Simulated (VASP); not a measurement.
# Ag in VASP: further runs, part 2 of 3

VASP 6.6.1. The steps go on from the part before.

## Step 3: Single point, r2SCAN (strain -0.030 along x and y, -0.015 along z)

File POSCAR:

```
Ag
1.0
    0.0000000000      1.9818070000      2.0124535000
    1.9818070000      0.0000000000      2.0124535000
    1.9818070000      1.9818070000      0.0000000000
Ag
1
Direct
    0.0000000000      0.0000000000      0.0000000000
```

File INCAR.step1:

```
SYSTEM = Ag
  PREC = Accurate
  ENCUT = 520
  ISMEAR = 0
  SIGMA = 0.15
  LREAL = .False.
  LASPH = .True.
  NELM = 100
  NBANDS = 12
  GGA = PE
  ALGO = Normal
  EDIFF = 1E-4
  LWAVE = .True.
  LCHARG = .False.
```

File INCAR.step2:

```
SYSTEM = Ag
  PREC = Accurate
  ENCUT = 520
  EDIFF = 1E-6
  ISMEAR = 0
  SIGMA = 0.15
  LREAL = .False.
  LASPH = .True.
  NELM = 100
  ALGO = Normal
  ISIF = 2
  LWAVE = .False.
  LCHARG = .False.
  METAGGA = R2SCAN
  LMIXTAU = .True.
  NBANDS = 12
  ISTART = 1
```

File KPOINTS:

```
regular mesh
0
Gamma
  20 20 20
  0 0 0
```

Potentials or basis: VASP PAW PBE potentials, release 64 (Ag).

On the command line:

```console
$ cat potpaw_PBE.64/Ag/POTCAR > POTCAR
$ cp INCAR.step1 INCAR
$ mpirun -np 1 vasp_std > vasp.out
$ cp INCAR.step2 INCAR
$ mpirun -np 1 vasp_std > vasp.out
```

OUTCAR:

```text
SYSTEM = Ag
   PREC = Accurate
   ENCUT = 520
   EDIFF = 1E-6
   ISMEAR = 0
   LREAL = .False.
   LASPH = .True.
   NELM = 100
   ISIF = 2
   METAGGA = R2SCAN
   ISTART = 1

 ion  position               nearest neighbor table
   1  0.000  0.000  0.000-

  LATTYP: Found a body centered tetragonal cell.
 ALAT       =     2.8026983374
 C/A-ratio  =     1.4360828443

  Lattice vectors:

 A1 = (  -1.9818070000,   0.0000000000,   2.0124535000)
 A2 = (   1.9818070000,   0.0000000000,   2.0124535000)
 A3 = (   0.0000000000,   1.9818070000,  -2.0124535000)

Analysis of symmetry for initial positions (statically):
=====================================================================
 Subroutine PRICEL returns:
 Original cell was already a primitive cell.

 Routine SETGRP: Setting up the symmetry group for a
 body centered tetragonal supercell.

 Subroutine GETGRP returns: Found 16 space group operations
 (whereof 16 operations were pure point group operations)
 out of a pool of 16 trial point group operations.

The static configuration has the point symmetry D_4h.

Analysis of symmetry for dynamics (positions and initial velocities):
=====================================================================
 Subroutine PRICEL returns:
 Original cell was already a primitive cell.

 Routine SETGRP: Setting up the symmetry group for a
 body centered tetragonal supercell.

 Subroutine GETGRP returns: Found 16 space group operations
 (whereof 16 operations were pure point group operations)
 out of a pool of 16 trial point group operations.

The dynamic configuration has the point symmetry D_4h.

 Subroutine INISYM returns: Found 16 space group operations
 (whereof 16 operations are pure point group operations),
 and found     1 'primitive' translations

----------------------------------------------------------------------------------------

                                     Primitive cell

  volume of cell :      15.8081

  direct lattice vectors                    reciprocal lattice vectors
     0.000000000  1.981807000  2.012453500    -0.252295001  0.252295001  0.248452946
     1.981807000  0.000000000  2.012453500     0.252295001 -0.252295001  0.248452946
     1.981807000  1.981807000  0.000000000     0.252295001  0.252295001 -0.248452946

  length of vectors
     2.824451818  2.824451818  2.802698337     0.434780866  0.434780866  0.434780866

  position of ions in fractional coordinates (direct lattice)
     0.000000000  0.000000000  0.000000000

  ion indices of the primitive-cell ions
   primitive index   ion index
                 1           1

----------------------------------------------------------------------------------------

 KPOINTS: regular mesh

Automatic generation of k-mesh.
 Grid dimensions read from file:
 generate k-points for:   20   20   20

 Generating k-lattice:

  Cartesian coordinates                     Fractional coordinates (reciprocal lattice)
    -0.012614750  0.012614750  0.012422647     0.050000000 -0.000000000  0.000000000
     0.012614750 -0.012614750  0.012422647    -0.000000000  0.050000000  0.000000000
     0.012614750  0.012614750 -0.012422647     0.000000000  0.000000000  0.050000000

  Length of vectors
     0.021739043  0.021739043  0.021739043

  Shift w.r.t. Gamma in fractional coordinates (k-lattice)
     0.000000000  0.000000000  0.000000000

 Subroutine IBZKPT returns following result:
 ===========================================

 Found    641 irreducible k-points:

 Following reciprocal coordinates:
            Coordinates               Weight
  0.000000  0.000000  0.000000      1.000000
  0.050000  0.000000  0.000000      8.000000
  0.100000  0.000000  0.000000      8.000000
  0.150000  0.000000  0.000000      8.000000
  0.200000  0.000000  0.000000      8.000000
  0.250000  0.000000  0.000000      8.000000
[... 16 lines left out ...]
 -0.400000  0.050000  0.000000      8.000000
 -0.350000  0.050000  0.000000      8.000000
 [... further k-points ...]
   k-points           NKPTS =    641   k-points in BZ     NKDIM =    641   number of bands    NBANDS=     12
   number of dos      NEDOS =    301   number of ions     NIONS =      1
   total plane-waves  NPLWV =  13824
   dimension x,y,z NGX =    24 NGY =   24 NGZ =   24
   dimension x,y,z NGXF=    48 NGYF=   48 NGZF=   48
   ions per type =               1
   NGX,Y,Z   is equivalent  to a cutoff of  14.13, 14.13, 14.24 a.u.
   NGXF,Y,Z  is equivalent  to a cutoff of  28.25, 28.25, 28.47 a.u.
 SYSTEM =  Ag
   PREC   = accura    normal or accurate (medium, high low for compatibility)
   ISTART =      1    job   : 0-new  1-cont  2-samecut
   ICHARG =      0    charge: 1-file 2-atom 10-const
   ISPIN  =      1    spin polarized calculation?
   LNONCOLLINEAR =      F non collinear calculations
   LSORBIT =      F    spin-orbit coupling
   LASPH  =      T    aspherical Exc in radial PAW
   ENCUT  =  520.0 eV  38.22 Ry    6.18 a.u.   5.25  5.25  5.21*2*pi/ulx,y,z
   NELM   =    100;   NELMIN=  2; NELMDL=  0     # of ELM steps
   EDIFF  = 0.1E-05   stopping-criterion for ELM
   LREAL  =      F    real-space projection
   EDIFFG = 0.1E-04   stopping-criterion for IOM
   NSW    =      0    number of steps for IOM
   IBRION =     -1    ionic relax: 0-MD 1-quasi-New 2-CG
   NFREE  =      0    steps in history (QN), initial steepest desc. (CG)
   ISIF   =      2    stress and relaxation
   ISYM   =      2    0-nonsym 1-usesym 2-fastsym
   POTIM  = 0.5000    time-step for ionic-motion
   TEBEG  =    0.0;   TEEND  =   0.0 temperature during run
   PSTRESS=    0.0 pullay stress
   NELECT =      11.0000    total number of electrons
   NUPDOWN=      -1.0000    fix difference up-down
   EMIN   =  10.00;   EMAX   =-10.00  energy-range for DOS
   EFERMI =   0.00;   METHOD = LEGACY
   ISMEAR =     0;   SIGMA  =   0.15  broadening in eV -4-tet -1-fermi 0-gaus
   EFERMI_NEDOS =   21; number of points for ismear=-14 and -15
   IALGO  =     38    algorithm
   IMIX   =      4    mixing-type and parameters
     AMIX     =   0.40;   BMIX     =  1.00
     AMIX_MAG =   1.60;   BMIX_MAG =  1.00
  volume/ion in A,a.u.               =      15.81       106.68
  Fermi-wavevector in a.u.,A,eV,Ry     =   1.450706  2.741438 28.634130  2.104549
  Thomas-Fermi vector in A             =   2.568288
   LORBIT       =      0    0 simple, 1 ext, 2 COOP (PROOUT), +10 PAW based schemes
   METAGGA = R2SCAN    functional components
   LHFCALC =     F    Hartree Fock is set to
   AEXX    =    0.0000 exact exchange contribution
   IVDW    =     0    specifies the selected vdW correction
   LEPSILON=     F    determine dielectric tensor
   LRPA    =     F    only Hartree local field effects (RPA)
 non-spin polarized calculation
 Gauss-broadening in eV      SIGMA  =   0.15
  energy-cutoff  :      520.00
  volume of cell :       15.81
 maximum number of plane-waves:       448
 NGX is ok and might be reduce to    24

 number of electron      11.0000001 magnetization

 Free energy of the ion-electron system (eV)
  ---------------------------------------------------
  ext. energy  EPLUGINS =         0.00000000
  ---------------------------------------------------
  free energy    TOTEN  =       -21.30844622 eV

  energy without entropy =      -21.30623933  energy(sigma->0) =      -21.30734277

 E-fermi :   9.5459     XC(G=0): -13.5056

 val. band max:        9.5423965010   @ k =   0.5000   0.3000   0.1000
 cond. band min:       9.5646892462   @ k =   0.5000   0.1000   0.0000
 fundamental gap:      0.0222927452
 Fermi energy:         9.5459205784

 k-point     1 :       0.0000    0.0000    0.0000
  band No.  band energies     occupation
      1       0.9645      2.00000
      2       4.0135      2.00000
      3       4.1252      2.00000
      4       4.1252      2.00000
      5       5.2250      2.00000
      6       5.3420      2.00000
      7      26.3488      0.00000
      8      30.3799      0.00000
      9      30.6442      0.00000
     10      30.6442      0.00000
     11      35.7004      0.00000
     12      37.2498      0.00000
[... 331 lines left out ...]
 k-point    24 :      -0.3500    0.0500    0.0000
  band No.  band energies     occupation
      1       2.4540      2.00000
      2       4.0921      2.00000
      3       4.2388      2.00000
      4       5.6669      2.00000
      5       5.7953      2.00000
      6       6.9854      2.00000
      7      17.0663      0.00000
      8      25.9340      0.00000
      9      28.6269      0.00000
     10      30.6164      0.00000
     11      34.2327      0.00000
     12      34.2696      0.00000

 [... further k-points ...]

------------------------ aborting loop because EDIFF is reached ----------------------------------------

  FORCE on cell =-STRESS in cart. coord.  units (eV):
  Direction    XX          YY          ZZ          XY          YZ          ZX
  --------------------------------------------------------------------------------------
  -------------------------------------------------------------------------------------
  Total        1.2394621      1.2394621      1.1565902      0.0000000      0.0000000      0.0000000
  in kB      125.6218744    125.6218744    117.2226447      0.0000000      0.0000000      0.0000000
  external PRESSURE =     122.8221312 kB  Pullay stress =       0.0000000 kB

 VOLUME and BASIS-vectors are now :
 -----------------------------------------------------------------------------
  energy-cutoff  :      520.00
  volume of cell :       15.81
      direct lattice vectors                 reciprocal lattice vectors
     0.000000000  1.981807000  2.012453500    -0.252295001  0.252295001  0.248452946
     1.981807000  0.000000000  2.012453500     0.252295001 -0.252295001  0.248452946
     1.981807000  1.981807000  0.000000000     0.252295001  0.252295001 -0.248452946

 POSITION                                       TOTAL-FORCE (eV/Angst)
 -----------------------------------------------------------------------------------
      0.00000      0.00000      0.00000         0.000000      0.000000      0.000000
 -----------------------------------------------------------------------------------
    total drift:                               -0.000000      0.000000     -0.000000

  FREE ENERGIE OF THE ION-ELECTRON SYSTEM (eV)
  ---------------------------------------------------
  free  energy   TOTEN  =       -21.3084462151 eV

  energy  without entropy=      -21.3062393348  energy(sigma->0) =      -21.30734277
```

OUTCAR.step1:

```text
SYSTEM = Ag
   PREC = Accurate
   ENCUT = 520
   ISMEAR = 0
   LREAL = .False.
   LASPH = .True.
   NELM = 100
[... 578 lines left out ...]
 -----------------------------------------------------------------------------------
      0.00000      0.00000      0.00000         0.000000     -0.000000      0.000000
 -----------------------------------------------------------------------------------
    total drift:                                0.000000     -0.000000     -0.000000

  FREE ENERGIE OF THE ION-ELECTRON SYSTEM (eV)
  ---------------------------------------------------
  free  energy   TOTEN  =        -2.6353700121 eV

  energy  without entropy=       -2.6329498932  energy(sigma->0) =       -2.63415995
```

OSZICAR.step1:

```text
N       E                     dE             d eps       ncg     rms          rms(c)
DAV:   1     0.530180360476E+02    0.53018E+02   -0.55348E+03 15504   0.838E+02
DAV:   2    -0.206123004050E+01   -0.55079E+02   -0.52288E+02 18044   0.199E+02
DAV:   3    -0.290890250815E+01   -0.84767E+00   -0.84695E+00 18132   0.256E+01
DAV:   4    -0.291145197969E+01   -0.25495E-02   -0.25494E-02 17844   0.148E+00
DAV:   5    -0.291147054376E+01   -0.18564E-04   -0.18563E-04 17704   0.111E-01    0.647E+00
DAV:   6    -0.265140960012E+01    0.26006E+00   -0.93164E-01 17204   0.883E+00    0.403E+00
DAV:   7    -0.263907647578E+01    0.12333E-01   -0.16710E-02 17836   0.121E+00    0.216E+00
DAV:   8    -0.263536518286E+01    0.37113E-02   -0.72729E-04 17620   0.196E-01    0.116E-01
DAV:   9    -0.263537001211E+01   -0.48292E-05   -0.76295E-06 10100   0.234E-02
   1 F= -.26353700E+01 E0= -.26341600E+01  d E =-.242012E-02
```

It took 7.1 min on 1 thread of Intel Xeon Platinum 8259CL at 2.50GHz (Skylake/Cascade Lake), shared host; peak memory 0.24 GiB.

Results:

| Item | Value |
| --- | --- |
| Free energy | -21.3084 eV |
| Pressure | 12.3 GPa |
| Band gap on the k mesh | zero (an odd number of electrons rules out a gap without spin polarisation) |

Caveat: the cell differs from its parent crystal (strain -0.030 along x and y, -0.015 along z); the cell stands under pressure; the PAW data sets were made with another functional, which shifts forces and pressure a little.

## Step 4: Single point, r2SCAN (strain -0.030 along x and y, +0.000 along z)

File POSCAR:

```
Ag
1.0
    0.0000000000      1.9818070000      2.0431000000
    1.9818070000      0.0000000000      2.0431000000
    1.9818070000      1.9818070000      0.0000000000
Ag
1
Direct
    0.0000000000      0.0000000000      0.0000000000
```

File INCAR.step1:

```
  ALGO = Normal
  EDIFF = 1E-4
  ENCUT = 520
  GGA = PE
  ISMEAR = 0
  LASPH = T
  LCHARG = F
  LREAL = F
  LWAVE = T
  NBANDS = 12
  NELM = 80
  PREC = Accurate
  SIGMA = 0.15
```

File INCAR.step2:

```
  ALGO = Normal
  EDIFF = 1E-6
  ENCUT = 520
  ISIF = 2
  ISMEAR = 0
  ISTART = 1
  LASPH = T
  LCHARG = F
  LMIXTAU = T
  LREAL = F
  LWAVE = F
  METAGGA = R2SCAN
  NBANDS = 12
  NELM = 80
  PREC = Accurate
  SIGMA = 0.15
```

File KPOINTS:

```
k-points
0
Gamma
  20 20 20
```

On the command line:

```console
$ cat potpaw_PBE.64/Ag/POTCAR > POTCAR
$ cp INCAR.step1 INCAR
$ mpirun -np 1 vasp_std > vasp.out
$ cp INCAR.step2 INCAR
$ mpirun -np 1 vasp_std > vasp.out
```

It took 6.7 min on 1 thread of Intel Xeon Platinum 8259CL at 2.50GHz (Skylake/Cascade Lake), shared host; peak memory 0.24 GiB.

The run converged. Its results:

```
Free energy            : -21.3239 eV
Pressure               : 9.8 GPa
Band gap on the k mesh : zero (an odd number of electrons rules out a gap without spin polarisation)
```

Stress tensor (GPa, compression positive):
```
10.39  0.00  0.00
 0.00 10.39  0.00
 0.00  0.00  8.72
```

Levels at points of the mesh, in eV from the Fermi level:
```csv
k point,band 3,band 4,band 5,band 6,band 7,band 8,band 9,band 10
"(0.00, 0.00, 0.00)",-5.32,-5.32,-4.35,-4.12,16.78,20.55,21.05,21.05
"(0.50, 0.00, 0.00)",-5.33,-3.37,-3.28,-0.53,4.06,15.95,18.97,19.65
"(0.50, 0.50, 0.00)",-3.36,-3.10,-3.10,1.28,6.93,11.85,11.85,18.80
"(0.50, 0.00, 0.50)",-3.38,-3.17,-3.00,1.84,7.73,11.23,11.30,18.25
```

Caveat: the cell differs from its parent crystal (strain -0.030 along x and y, +0.000 along z); the cell stands under pressure; the PAW data sets were made with another functional, which shifts forces and pressure a little.

[end of part 2 of 3]

The gap in the log of VASP goes by the Fermi energy; the results here count the filled bands.